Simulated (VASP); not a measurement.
# SiGe in VASP: a series of runs

The runs below take SiGe through single point, with PBE+D3(BJ).

Everything below comes from runs of VASP 6.6.1. Logs are shortened: lines on timing, memory, paths and dates and some standing lists are left out, and cuts for length are marked.

## (1) The cell of the first run

The cell holds a slab with vacuum, 4 atoms: a = 3.921 Å, b = 3.921 Å, c = 18.676 Å, α = 90.00°, β = 90.00°, γ = 120.00°.

## (2) Single point, PBE+D3(BJ)

Input file INCAR:

```
PREC = Accurate
ENCUT = 410
EDIFF = 1E-6
ISMEAR = 0
SIGMA = 0.1
LREAL = False
LASPH = True
NELM = 120
ALGO = Normal
ISIF = 2
LWAVE = False
LCHARG = False
LDIPOL = True
IDIPOL = 3
DIPOL = 0.5 0.5 0.388
GGA = PE
IVDW = 12
NBANDS = 26
GGA_COMPAT = False
NELMDL = -8
```

Input file KPOINTS:

```
Automatic mesh
0
Gamma
  9 9 1
```

Input file POSCAR:

```
SiGe
1.0
    3.9206516688      0.0000000000      0.0000000000
   -1.9603258344      3.3953839446      0.0000000000
    0.0000000000      0.0000000000     18.6760188852
Si Ge
2 2
Direct
    0.3333333333      0.6666666667      0.2724354411
    0.0000000000      1.0000000000      0.5341619617
    0.6666666667      0.3333333333      0.2409507094
    0.3333333333      0.6666666667      0.5026772301
```

Potentials or basis: VASP PAW PBE potentials, release 64 (Si, Ge_d).

Run with:

```sh
$ cat potpaw_PBE.64/Si/POTCAR potpaw_PBE.64/Ge_d/POTCAR > POTCAR
$ mpirun -np 1 vasp_std > vasp.out
```

OUTCAR:

```text
PREC = Accurate
   ENCUT = 410
   EDIFF = 1E-6
   ISMEAR = 0
   LREAL = False
   LASPH = True
   NELM = 120
   ISIF = 2
   GGA = PE
   IVDW = 12
   NELMDL = -8
 IVDW          = 12

 ion  position               nearest neighbor table
   1  0.333  0.667  0.272-   3 2.34   3 2.34   3 2.34
   2  0.000  0.000  0.534-   4 2.34   4 2.34   4 2.34
   3  0.667  0.333  0.241-   1 2.34   1 2.34   1 2.34
   4  0.333  0.667  0.503-   2 2.34   2 2.34   2 2.34

  LATTYP: Found a hexagonal cell.
 ALAT       =     3.9206516688
 C/A-ratio  =     4.7634986382

  Lattice vectors:

 A1 = (   3.9206516688,   0.0000000000,   0.0000000000)
 A2 = (  -1.9603258344,   3.3953839446,   0.0000000000)
 A3 = (   0.0000000000,   0.0000000000,  18.6760188852)

Analysis of symmetry for initial positions (statically):
=====================================================================
 Subroutine PRICEL returns:
 Original cell was already a primitive cell.

 Routine SETGRP: Setting up the symmetry group for a
 hexagonal supercell.

 Subroutine GETGRP returns: Found  6 space group operations
 (whereof  6 operations were pure point group operations)
 out of a pool of 24 trial point group operations.

The static configuration has the point symmetry C_3v.

Analysis of symmetry for dynamics (positions and initial velocities):
=====================================================================
 Subroutine PRICEL returns:
 Original cell was already a primitive cell.

 Routine SETGRP: Setting up the symmetry group for a
 hexagonal supercell.

 Subroutine GETGRP returns: Found  6 space group operations
 (whereof  6 operations were pure point group operations)
 out of a pool of 24 trial point group operations.

The dynamic configuration has the point symmetry C_3v.

 Subroutine INISYM returns: Found  6 space group operations
 (whereof  6 operations are pure point group operations),
 and found     1 'primitive' translations

----------------------------------------------------------------------------------------

                                     Primitive cell

  volume of cell :     248.6174

  direct lattice vectors                    reciprocal lattice vectors
     3.920651669  0.000000000  0.000000000     0.255059639  0.147258751  0.000000000
    -1.960325834  3.395383945  0.000000000     0.000000000  0.294517503  0.000000000
     0.000000000  0.000000000 18.676018885     0.000000000  0.000000000  0.053544602

  length of vectors
     3.920651669  3.920651669 18.676018885     0.294517503  0.294517503  0.053544602

  position of ions in fractional coordinates (direct lattice)
     0.333333333  0.666666667  0.272435441
     0.000000000  0.000000000  0.534161962
     0.666666667  0.333333333  0.240950709
     0.333333333  0.666666667  0.502677230

  ion indices of the primitive-cell ions
   primitive index   ion index
                 1           1
                 2           2
                 3           3
                 4           4

----------------------------------------------------------------------------------------

 KPOINTS: Automatic mesh

Automatic generation of k-mesh.
 Grid dimensions read from file:
 generate k-points for:    9    9    1

 Generating k-lattice:

  Cartesian coordinates                     Fractional coordinates (reciprocal lattice)
     0.028339960  0.016362083  0.000000000     0.111111111  0.000000000  0.000000000
     0.000000000  0.032724167  0.000000000     0.000000000  0.111111111  0.000000000
     0.000000000  0.000000000  0.053544602     0.000000000  0.000000000  1.000000000

  Length of vectors
     0.032724167  0.032724167  0.053544602

  Shift w.r.t. Gamma in fractional coordinates (k-lattice)
     0.000000000  0.000000000  0.000000000

 Subroutine IBZKPT returns following result:
 ===========================================

 Found     12 irreducible k-points:

 Following reciprocal coordinates:
            Coordinates               Weight
  0.000000  0.000000  0.000000      1.000000
  0.111111  0.000000  0.000000      6.000000
  0.222222 -0.000000  0.000000      6.000000
  0.333333  0.000000  0.000000      6.000000
  0.444444 -0.000000  0.000000      6.000000
  0.111111  0.111111  0.000000      6.000000
  0.222222  0.111111  0.000000     12.000000
  0.333333  0.111111  0.000000     12.000000
  0.444444  0.111111  0.000000      6.000000
  0.222222  0.222222  0.000000      6.000000
  0.333333  0.222222  0.000000     12.000000
  0.333333  0.333333  0.000000      2.000000
   k-points           NKPTS =     12   k-points in BZ     NKDIM =     12   number of bands    NBANDS=     26
   number of dos      NEDOS =    301   number of ions     NIONS =      4
   total plane-waves  NPLWV =  98784
   dimension x,y,z NGX =    28 NGY =   28 NGZ =  126
   dimension x,y,z NGXF=    56 NGYF=   56 NGZF=  252
   ions per type =               2   2
   NGX,Y,Z   is equivalent  to a cutoff of  11.87, 11.87, 11.22 a.u.
   NGXF,Y,Z  is equivalent  to a cutoff of  23.75, 23.75, 22.43 a.u.
 SYSTEM =  unknown system
   PREC   = accura    normal or accurate (medium, high low for compatibility)
   ISTART =      0    job   : 0-new  1-cont  2-samecut
   ICHARG =      2    charge: 1-file 2-atom 10-const
   ISPIN  =      1    spin polarized calculation?
   LNONCOLLINEAR =      F non collinear calculations
   LSORBIT =      F    spin-orbit coupling
   LASPH  =      T    aspherical Exc in radial PAW
   ENCUT  =  410.0 eV  30.13 Ry    5.49 a.u.   6.47  6.47 30.83*2*pi/ulx,y,z
   NELM   =    120;   NELMIN=  2; NELMDL= -8     # of ELM steps
   EDIFF  = 0.1E-05   stopping-criterion for ELM
   LREAL  =      F    real-space projection
   EDIFFG = 0.1E-04   stopping-criterion for IOM
   NSW    =      0    number of steps for IOM
   IBRION =     -1    ionic relax: 0-MD 1-quasi-New 2-CG
   NFREE  =      0    steps in history (QN), initial steepest desc. (CG)
   ISIF   =      2    stress and relaxation
   ISYM   =      2    0-nonsym 1-usesym 2-fastsym
   POTIM  = 0.5000    time-step for ionic-motion
   TEBEG  =    0.0;   TEEND  =   0.0 temperature during run
   PSTRESS=    0.0 pullay stress
   NELECT =      36.0000    total number of electrons
   NUPDOWN=      -1.0000    fix difference up-down
   EMIN   =  10.00;   EMAX   =-10.00  energy-range for DOS
   EFERMI =   0.00;   METHOD = LEGACY
   ISMEAR =     0;   SIGMA  =   0.10  broadening in eV -4-tet -1-fermi 0-gaus
   EFERMI_NEDOS =   21; number of points for ismear=-14 and -15
   IALGO  =     38    algorithm
   IMIX   =      4    mixing-type and parameters
     AMIX     =   0.40;   BMIX     =  1.00
     AMIX_MAG =   1.60;   BMIX_MAG =  1.00
  volume/ion in A,a.u.               =      62.15       419.44
  Fermi-wavevector in a.u.,A,eV,Ry     =   0.859670  1.624541 10.055151  0.739033
  Thomas-Fermi vector in A             =   1.977060
   LORBIT       =      0    0 simple, 1 ext, 2 COOP (PROOUT), +10 PAW based schemes
   GGA     = PE    functional components
   LHFCALC =     F    Hartree Fock is set to
   AEXX    =    0.0000 exact exchange contribution
   IVDW    =    12    specifies the selected vdW correction
   LEPSILON=     F    determine dielectric tensor
   LRPA    =     F    only Hartree local field effects (RPA)
 non-spin polarized calculation
 Gauss-broadening in eV      SIGMA  =   0.10
  energy-cutoff  :      410.00
  volume of cell :      248.62
 maximum number of plane-waves:      4741
 NGX is ok and might be reduce to    28
   NGX = 13   NGY = 13   NGZ = 61

 dipolmoment           0.000000      0.000000     -0.008174 electrons x Angstroem

 number of electron      35.9999986 magnetization

 dipolmoment           0.000000      0.000000      0.008224 electrons x Angstroem

 Free energy of the ion-electron system (eV)
  ---------------------------------------------------
  ext. energy  EPLUGINS =         0.00000000
  ---------------------------------------------------
  free energy    TOTEN  =       -17.57833878 eV

  energy without entropy =      -17.57558187  energy(sigma->0) =      -17.57696033

 E-fermi :  -1.1571     XC(G=0):  -4.3817

 val. band max:       -1.1673609310   @ k =   0.3333   0.3333   0.0000
 cond. band min:      -1.1468280219   @ k =   0.3333   0.3333   0.0000
 fundamental gap:      0.0205329091
 Fermi energy:        -1.1570944751

 k-point     1 :       0.0000    0.0000    0.0000
  band No.  band energies     occupation
      1     -25.5582      2.00000
      2     -25.5513      2.00000
      3     -25.5257      2.00000
      4     -25.5257      2.00000
      5     -25.5199      2.00000
      6     -25.5199      2.00000
[... 18 lines left out ...]
     25       2.3813      0.00000
     26       2.3813      0.00000

 k-point     2 :       0.1111    0.0000    0.0000
  band No.  band energies     occupation
      1     -25.5574      2.00000
      2     -25.5505      2.00000
      3     -25.5261      2.00000
      4     -25.5257      2.00000
      5     -25.5204      2.00000
      6     -25.5199      2.00000
[... 18 lines left out ...]
     25       2.8811      0.00000
     26       2.9088      0.00000

 k-point     3 :       0.2222   -0.0000    0.0000
  band No.  band energies     occupation
      1     -25.5556      2.00000
      2     -25.5487      2.00000
      3     -25.5273      2.00000
      4     -25.5257      2.00000
      5     -25.5215      2.00000
      6     -25.5199      2.00000
[... 18 lines left out ...]
     25       3.9685      0.00000
     26       4.1017      0.00000

 k-point     4 :       0.3333    0.0000    0.0000
  band No.  band energies     occupation
      1     -25.5534      2.00000
      2     -25.5465      2.00000
      3     -25.5287      2.00000
      4     -25.5258      2.00000
      5     -25.5229      2.00000
      6     -25.5199      2.00000
[... 18 lines left out ...]
     25       4.7550      0.00000
     26       5.2217      0.00000

 k-point     5 :       0.4444   -0.0000    0.0000
  band No.  band energies     occupation
      1     -25.5521      2.00000
      2     -25.5452      2.00000
      3     -25.5295      2.00000
      4     -25.5258      2.00000
      5     -25.5238      2.00000
      6     -25.5200      2.00000
[... 18 lines left out ...]
     25       5.3047      0.00000
     26       5.4640      0.00000

 k-point     6 :       0.1111    0.1111    0.0000
  band No.  band energies     occupation
      1     -25.5561      2.00000
      2     -25.5492      2.00000
      3     -25.5269      2.00000
      4     -25.5257      2.00000
      5     -25.5212      2.00000
      6     -25.5199      2.00000
[... 18 lines left out ...]
     25       3.5479      0.00000
     26       3.8724      0.00000

 k-point     7 :       0.2222    0.1111    0.0000
  band No.  band energies     occupation
      1     -25.5541      2.00000
      2     -25.5472      2.00000
      3     -25.5281      2.00000
      4     -25.5259      2.00000
      5     -25.5223      2.00000
      6     -25.5201      2.00000
[... 18 lines left out ...]
     25       3.8849      0.00000
     26       4.0264      0.00000

 k-point     8 :       0.3333    0.1111    0.0000
  band No.  band energies     occupation
      1     -25.5523      2.00000
      2     -25.5454      2.00000
      3     -25.5291      2.00000
      4     -25.5260      2.00000
      5     -25.5234      2.00000
      6     -25.5202      2.00000
[... 18 lines left out ...]
     25       4.4265      0.00000
     26       5.0050      0.00000

 k-point     9 :       0.4444    0.1111    0.0000
  band No.  band energies     occupation
      1     -25.5516      2.00000
      2     -25.5447      2.00000
      3     -25.5295      2.00000
      4     -25.5261      2.00000
      5     -25.5238      2.00000
      6     -25.5203      2.00000
[... 18 lines left out ...]
     25       4.8731      0.00000
     26       5.2278      0.00000

 k-point    10 :       0.2222    0.2222    0.0000
  band No.  band energies     occupation
      1     -25.5523      2.00000
      2     -25.5454      2.00000
      3     -25.5288      2.00000
      4     -25.5263      2.00000
      5     -25.5231      2.00000
      6     -25.5204      2.00000
[... 18 lines left out ...]
     25       3.9595      0.00000
     26       3.9673      0.00000

 k-point    11 :       0.3333    0.2222    0.0000
  band No.  band energies     occupation
      1     -25.5511      2.00000
      2     -25.5442      2.00000
      3     -25.5292      2.00000
      4     -25.5266      2.00000
      5     -25.5234      2.00000
      6     -25.5208      2.00000
[... 18 lines left out ...]
     25       4.6107      0.00000
     26       5.3906      0.00000

 k-point    12 :       0.3333    0.3333    0.0000
  band No.  band energies     occupation
      1     -25.5507      2.00000
      2     -25.5438      2.00000
      3     -25.5291      2.00000
      4     -25.5270      2.00000
      5     -25.5234      2.00000
      6     -25.5211      2.00000
[... 18 lines left out ...]
     25       5.3009      0.00000
     26       5.3460      0.00000

------------------------ aborting loop because EDIFF is reached ----------------------------------------

 vacuum level on the upper side and lower side of the slab       (xc-potential included)        -0.066        -0.130

 Edisp (eV)   -0.83738

 E8    (eV) :    -0.3683

  FORCE on cell =-STRESS in cart. coord.  units (eV):
  Direction    XX          YY          ZZ          XY          YZ          ZX
  --------------------------------------------------------------------------------------
  -------------------------------------------------------------------------------------
  Total      -0.22632    -0.22632    -0.99350     0.00000     0.00000    -0.00000
  in kB      -1.45846    -1.45846    -6.40246     0.00000     0.00000    -0.00000
  external pressure =       -3.11 kB  Pullay stress =        0.00 kB

 VOLUME and BASIS-vectors are now :
 -----------------------------------------------------------------------------
  energy-cutoff  :      410.00
  volume of cell :      248.62
      direct lattice vectors                 reciprocal lattice vectors
     3.920651669  0.000000000  0.000000000     0.255059639  0.147258751  0.000000000
    -1.960325834  3.395383945  0.000000000     0.000000000  0.294517503  0.000000000
     0.000000000  0.000000000 18.676018885     0.000000000  0.000000000  0.053544602

 POSITION                                       TOTAL-FORCE (eV/Angst)
 -----------------------------------------------------------------------------------
     -0.00000      2.26359      5.08801         0.000000      0.000000      0.150030
      0.00000      0.00000      9.97602         0.000000      0.000000     -0.041371
      1.96033      1.13179      4.50000        -0.000000     -0.000000      0.039161
     -0.00000      2.26359      9.38801         0.000000      0.000000     -0.147821
 -----------------------------------------------------------------------------------
    total drift:                               -0.000001     -0.000000      0.003979

  FREE ENERGIE OF THE ION-ELECTRON SYSTEM (eV)
  ---------------------------------------------------
  free  energy   TOTEN  =       -18.4157194423 eV

  energy  without entropy=      -18.4129625312  energy(sigma->0) =      -18.41434099

 vacuum level on the upper side and lower side of the slab         3.353         3.315
```

Wall time 79 s (1 thread of Intel Xeon 8481C, shared host); peak memory 0.32 GiB.

What came out:

```
Free energy                : -18.4157 eV
Largest force              : 0.150 eV/Å
Band gap on the k mesh     : 0.02 eV
Dispersion energy per atom : -0.209 eV
```

Forces in eV/Å, atoms in the order of the input:
```
Si   0.000  0.000  0.150
Si   0.000  0.000 -0.041
Ge   0.000  0.000  0.039
Ge   0.000  0.000 -0.148
```

Caveat: semilocal functionals underestimate gaps, and a narrow one can read as zero.

[end of part 1 of 2]
